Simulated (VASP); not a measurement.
# ZnH5 (I4/mmm) in VASP: a series of runs

ZnH5 is run at these levels: PBE; tasks: single point, relaxation of cell and atoms.

All numbers are computed with VASP 6.6.1; they aren't measurements. Logs are shortened: lines on timing, memory, paths and dates and some standing lists are left out, and cuts for length are marked.

**1. The cell of the first run**

The structure is tetragonal, space group I4/mmm (No. 139). The conventional cell has a = 4.548 Å, b = 4.548 Å, c = 4.791 Å, α = 90.00°, β = 90.00°, γ = 90.00°. Zn (site symmetry 4/mmm) has 22 H at 2.40 to 3.22 Å within 3.3 Å. H (site symmetry m2m) has 1 H at 1.33 Å within 1.8 Å. H (site symmetry 4/mmm) has 4 H at 1.33 Å within 1.8 Å.

The cell was generated, and may not be a known phase.

**2. Single point, PBE**

Input file INCAR:

```
SYSTEM = ZnH5
PREC     = Accurate       ! precision mode
ENCUT    = 520            ! plane-wave cutoff, eV
EDIFF    = 1E-6           ! SCF threshold, eV
ISMEAR   = 0              ! smearing method
SIGMA    = 0.1            ! smearing width, eV
LREAL    = .FALSE.        ! projectors in reciprocal space
LASPH    = .TRUE.         ! aspherical terms in the spheres
NELM     = 60             ! most SCF steps
ALGO     = Normal         ! electronic algorithm
ISIF     = 2              ! what is computed and relaxed
LWAVE    = .FALSE.        ! write WAVECAR
LCHARG   = .TRUE.         ! write CHGCAR
GGA      = PE             ! functional
LELF     = .TRUE.         ! ELF
LVHAR    = .TRUE.       
NBANDS   = 18             ! bands
```

Input file KPOINTS:

```
Automatic mesh
0
G
  6 6 6
  0 0 0
```

Input file POSCAR:

```
ZnH5
1.0
   -2.2742041800      2.2742041800      2.3954259700
    2.2742041800     -2.2742041800      2.3954259700
    2.2742041800      2.2742041800     -2.3954259700
Zn H
1 5
Direct
    0.5000000000      0.5000000000      0.0000000000
    0.0000000000      0.7081557800      0.7081557800
    0.0000000000      0.2918442200      0.2918442200
    0.2918442200      0.0000000000      0.2918442200
    0.7081557800      0.0000000000      0.7081557800
    0.0000000000      0.0000000000      0.0000000000
```

Potentials or basis: VASP PAW PBE potentials, release 64 (Zn, H).

Run with:

```console
$ cat potpaw_PBE.64/Zn/POTCAR potpaw_PBE.64/H/POTCAR > POTCAR
$ mpirun -np 1 vasp_std > vasp.out
```

OUTCAR:

```text
SYSTEM = ZnH5
   PREC = Accurate
   ENCUT = 520
   EDIFF = 1E-6
   ISMEAR = 0
   LREAL = .FALSE.
   LASPH = .TRUE.
   NELM = 60
   ISIF = 2
   GGA = PE

 ion  position               nearest neighbor table
   1  0.500  0.500  0.000-
   2  0.000  0.708  0.708-
   3  0.000  0.292  0.292-
   4  0.292  0.000  0.292-
   5  0.708  0.000  0.708-
   6  0.000  0.000  0.000-

  LATTYP: Found a body centered tetragonal cell.
 ALAT       =     4.5484083600
 C/A-ratio  =     1.0533029493

  Lattice vectors:

 A1 = (  -2.2742041800,   2.2742041800,   2.3954259700)
 A2 = (   2.2742041800,  -2.2742041800,   2.3954259700)
 A3 = (   2.2742041800,   2.2742041800,  -2.3954259700)

Analysis of symmetry for initial positions (statically):
=====================================================================
 Subroutine PRICEL returns:
 Original cell was already a primitive cell.

 Routine SETGRP: Setting up the symmetry group for a
 body centered tetragonal supercell.

 Subroutine GETGRP returns: Found 16 space group operations
 (whereof 16 operations were pure point group operations)
 out of a pool of 16 trial point group operations.

The static configuration has the point symmetry D_4h.

Analysis of symmetry for dynamics (positions and initial velocities):
=====================================================================
 Subroutine PRICEL returns:
 Original cell was already a primitive cell.

 Routine SETGRP: Setting up the symmetry group for a
 body centered tetragonal supercell.

 Subroutine GETGRP returns: Found 16 space group operations
 (whereof 16 operations were pure point group operations)
 out of a pool of 16 trial point group operations.

The dynamic configuration has the point symmetry D_4h.

 Subroutine INISYM returns: Found 16 space group operations
 (whereof 16 operations are pure point group operations),
 and found     1 'primitive' translations

----------------------------------------------------------------------------------------

                                     Primitive cell

  volume of cell :      49.5566

  direct lattice vectors                    reciprocal lattice vectors
    -2.274204180  2.274204180  2.395425970     0.000000000  0.219857128  0.208731143
     2.274204180 -2.274204180  2.395425970     0.219857128  0.000000000  0.208731143
     2.274204180  2.274204180 -2.395425970     0.219857128  0.219857128  0.000000000

  length of vectors
     4.010246237  4.010246237  4.010246237     0.303159771  0.303159771  0.310924933

  position of ions in fractional coordinates (direct lattice)
     0.500000000  0.500000000  0.000000000
     0.000000000  0.708155780  0.708155780
     0.000000000  0.291844220  0.291844220
     0.291844220  0.000000000  0.291844220
     0.708155780  0.000000000  0.708155780
     0.000000000  0.000000000  0.000000000

  ion indices of the primitive-cell ions
   primitive index   ion index
                 1           1
                 2           2
                 3           3
                 4           4
                 5           5
                 6           6

----------------------------------------------------------------------------------------

 KPOINTS: Automatic mesh

Automatic generation of k-mesh.
 Grid dimensions read from file:
 generate k-points for:    6    6    6

 Generating k-lattice:

  Cartesian coordinates                     Fractional coordinates (reciprocal lattice)
     0.000000000  0.036642855  0.034788524     0.166666667 -0.000000000  0.000000000
     0.036642855  0.000000000  0.034788524    -0.000000000  0.166666667  0.000000000
     0.036642855  0.036642855  0.000000000     0.000000000  0.000000000  0.166666667

  Length of vectors
     0.050526629  0.050526629  0.051820822

  Shift w.r.t. Gamma in fractional coordinates (k-lattice)
     0.000000000  0.000000000  0.000000000

 Subroutine IBZKPT returns following result:
 ===========================================

 Found     30 irreducible k-points:

 Following reciprocal coordinates:
            Coordinates               Weight
  0.000000  0.000000  0.000000      1.000000
  0.166667  0.000000 -0.000000      8.000000
  0.333333  0.000000  0.000000      8.000000
  0.500000  0.000000 -0.000000      4.000000
  0.166667  0.166667 -0.000000      8.000000
  0.333333  0.166667 -0.000000     16.000000
[... 16 lines left out ...]
 -0.333333 -0.333333  0.166667      8.000000
 -0.166667 -0.333333  0.166667      8.000000
 [... further k-points ...]
   k-points           NKPTS =     30   k-points in BZ     NKDIM =     30   number of bands    NBANDS=     18
   number of dos      NEDOS =    301   number of ions     NIONS =      6
   total plane-waves  NPLWV =  27000
   dimension x,y,z NGX =    30 NGY =   30 NGZ =   30
   dimension x,y,z NGXF=    60 NGYF=   60 NGZF=   60
   ions per type =               1   5
   NGX,Y,Z   is equivalent  to a cutoff of  12.44, 12.44, 12.44 a.u.
   NGXF,Y,Z  is equivalent  to a cutoff of  24.87, 24.87, 24.87 a.u.
 SYSTEM =  ZnH5
   PREC   = accura    normal or accurate (medium, high low for compatibility)
   ISTART =      0    job   : 0-new  1-cont  2-samecut
   ICHARG =      2    charge: 1-file 2-atom 10-const
   ISPIN  =      1    spin polarized calculation?
   LNONCOLLINEAR =      F non collinear calculations
   LSORBIT =      F    spin-orbit coupling
   LASPH  =      T    aspherical Exc in radial PAW
   ENCUT  =  520.0 eV  38.22 Ry    6.18 a.u.   7.46  7.46  7.46*2*pi/ulx,y,z
   NELM   =     60;   NELMIN=  2; NELMDL= -5     # of ELM steps
   EDIFF  = 0.1E-05   stopping-criterion for ELM
   LREAL  =      F    real-space projection
[... 7 lines left out ...]
   TEBEG  =    0.0;   TEEND  =   0.0 temperature during run
   PSTRESS=    0.0 pullay stress
   NELECT =      17.0000    total number of electrons
   NUPDOWN=      -1.0000    fix difference up-down
   EMIN   =  10.00;   EMAX   =-10.00  energy-range for DOS
   EFERMI =   0.00;   METHOD = LEGACY
   ISMEAR =     0;   SIGMA  =   0.10  broadening in eV -4-tet -1-fermi 0-gaus
   EFERMI_NEDOS =   21; number of points for ismear=-14 and -15
   IALGO  =     38    algorithm
   IMIX   =      4    mixing-type and parameters
     AMIX     =   0.40;   BMIX     =  1.00
     AMIX_MAG =   1.60;   BMIX_MAG =  1.00
  volume/ion in A,a.u.               =       8.26        55.74
  Fermi-wavevector in a.u.,A,eV,Ry     =   1.146016  2.165656 17.869240  1.313352
  Thomas-Fermi vector in A             =   2.282702
   LORBIT       =      0    0 simple, 1 ext, 2 COOP (PROOUT), +10 PAW based schemes
   GGA     = PE    functional components
   LHFCALC =     F    Hartree Fock is set to
   AEXX    =    0.0000 exact exchange contribution
   IVDW    =     0    specifies the selected vdW correction
   LEPSILON=     F    determine dielectric tensor
   LRPA    =     F    only Hartree local field effects (RPA)
 non-spin polarized calculation
 Gauss-broadening in eV      SIGMA  =   0.10
  energy-cutoff  :      520.00
  volume of cell :       49.56
 maximum number of plane-waves:      1352
 NGX is ok and might be reduce to    30

 number of electron      17.0000007 magnetization

 Free energy of the ion-electron system (eV)
  ---------------------------------------------------
  ext. energy  EPLUGINS =         0.00000000
  ---------------------------------------------------
  free energy    TOTEN  =       -11.90892505 eV

  energy without entropy =      -11.90293559  energy(sigma->0) =      -11.90593032

 E-fermi :  -0.1016     XC(G=0):  -9.0766

 val. band max:       -0.1057560306   @ k =   0.0000   0.0000   0.0000
 cond. band min:      -0.0358163120   @ k =   0.5000   0.1667   0.0000
 fundamental gap:      0.0699397186
 Fermi energy:        -0.1015676222

 k-point     1 :       0.0000    0.0000    0.0000
  band No.  band energies     occupation
      1     -10.2472      2.00000
      2      -6.8984      2.00000
      3      -6.8708      2.00000
      4      -6.8708      2.00000
      5      -6.8214      2.00000
      6      -6.8143      2.00000
[... 10 lines left out ...]
     17       9.3376      0.00000
     18       9.5247      0.00000

 k-point     2 :       0.1667    0.0000   -0.0000
  band No.  band energies     occupation
      1      -9.9473      2.00000
      2      -6.9134      2.00000
      3      -6.8749      2.00000
      4      -6.8692      2.00000
      5      -6.8165      2.00000
      6      -6.8147      2.00000
[... 10 lines left out ...]
     17      10.9220      0.00000
     18      12.2234      0.00000

 k-point     3 :       0.3333    0.0000    0.0000
  band No.  band energies     occupation
      1      -9.1419      2.00000
      2      -6.9828      2.00000
      3      -6.9057      2.00000
      4      -6.8645      2.00000
      5      -6.8007      2.00000
      6      -6.7834      2.00000
[... 10 lines left out ...]
     17      12.7044      0.00000
     18      13.3051      0.00000

 k-point     4 :       0.5000    0.0000   -0.0000
  band No.  band energies     occupation
      1      -8.4833      2.00000
      2      -7.0754      2.00000
      3      -6.9241      2.00000
      4      -6.8729      2.00000
      5      -6.7912      2.00000
      6      -6.7636      2.00000
[... 375 lines left out ...]
      4      -6.8224      2.00000
      5      -6.7648      2.00000
      6      -6.7195      2.00000
[... 10 lines left out ...]
     17      13.9181      0.00000
     18      15.0484      0.00000

 k-point    23 :      -0.3333   -0.3333    0.1667
  band No.  band energies     occupation
      1      -8.5407      2.00000
      2      -6.9324      2.00000
      3      -6.8871      2.00000
      4      -6.8200      2.00000
      5      -6.7802      2.00000
      6      -6.6299      2.00000
[... 10 lines left out ...]
     17      14.7009      0.00000
     18      15.4932      0.00000

 k-point    24 :      -0.1667   -0.3333    0.1667
  band No.  band energies     occupation
      1      -9.0579      2.00000
      2      -6.9143      2.00000
      3      -6.8795      2.00000
      4      -6.8462      2.00000
      5      -6.8352      2.00000
      6      -6.7772      2.00000
[... 10 lines left out ...]
     17      13.4821      0.00000
     18      15.4530      0.00000

 [... further k-points ...]

------------------------ aborting loop because EDIFF is reached ----------------------------------------

  FORCE on cell =-STRESS in cart. coord.  units (eV):
  Direction    XX          YY          ZZ          XY          YZ          ZX
  --------------------------------------------------------------------------------------
  -------------------------------------------------------------------------------------
  Total       -5.5373145     -5.5373145      0.0070476      0.0000000      0.0000000      0.0000000
  in kB     -179.0227060   -179.0227060      0.2278522      0.0000000      0.0000000      0.0000000
  external PRESSURE =    -119.2725199 kB  Pullay stress =       0.0000000 kB

 VOLUME and BASIS-vectors are now :
 -----------------------------------------------------------------------------
  energy-cutoff  :      520.00
  volume of cell :       49.56
      direct lattice vectors                 reciprocal lattice vectors
    -2.274204180  2.274204180  2.395425970     0.000000000  0.219857128  0.208731143
     2.274204180 -2.274204180  2.395425970     0.219857128  0.000000000  0.208731143
     2.274204180  2.274204180 -2.395425970     0.219857128  0.219857128  0.000000000

 POSITION                                       TOTAL-FORCE (eV/Angst)
 -----------------------------------------------------------------------------------
      0.00000      0.00000      2.39543        -0.000000     -0.000000      0.000000
      3.22098      0.00000      0.00000         0.052690     -0.000000     -0.000000
      1.32743      0.00000      0.00000        -0.052690     -0.000000     -0.000000
      0.00000      1.32743      0.00000         0.000000     -0.052690     -0.000000
      0.00000      3.22098      0.00000         0.000000      0.052690     -0.000000
      0.00000      0.00000      0.00000        -0.000000     -0.000000     -0.000000
 -----------------------------------------------------------------------------------
    total drift:                                0.000000     -0.000000      0.000000

  FREE ENERGIE OF THE ION-ELECTRON SYSTEM (eV)
  ---------------------------------------------------
  free  energy   TOTEN  =       -11.9089250482 eV

  energy  without entropy=      -11.9029355930  energy(sigma->0) =      -11.90593032
```

Wall time 40 s (1 thread of Intel Xeon 8259CL, shared host); peak memory 0.18 GiB.

What came out:

- Free energy: -11.9089 eV
- Pressure: -11.9 GPa
- Largest force: 0.053 eV/Å
- Band gap on the k mesh: zero (an odd number of electrons rules out a gap without spin polarisation)

Forces in eV/Å, atoms in the order of the input:
```
Zn   0.000  0.000  0.000
H    0.053  0.000  0.000
H   -0.053  0.000  0.000
H    0.000 -0.053  0.000
H    0.000  0.053  0.000
H    0.000  0.000  0.000
```

Caveat: the stress differs along the axes, from -18 to 0 GPa; an odd number of electrons without spin polarisation forces a metal; a magnetic or distorted state may lie lower.

(Part 1 of 2 ends here.)

The gap in the log of VASP goes by the Fermi energy; the results here count the filled bands.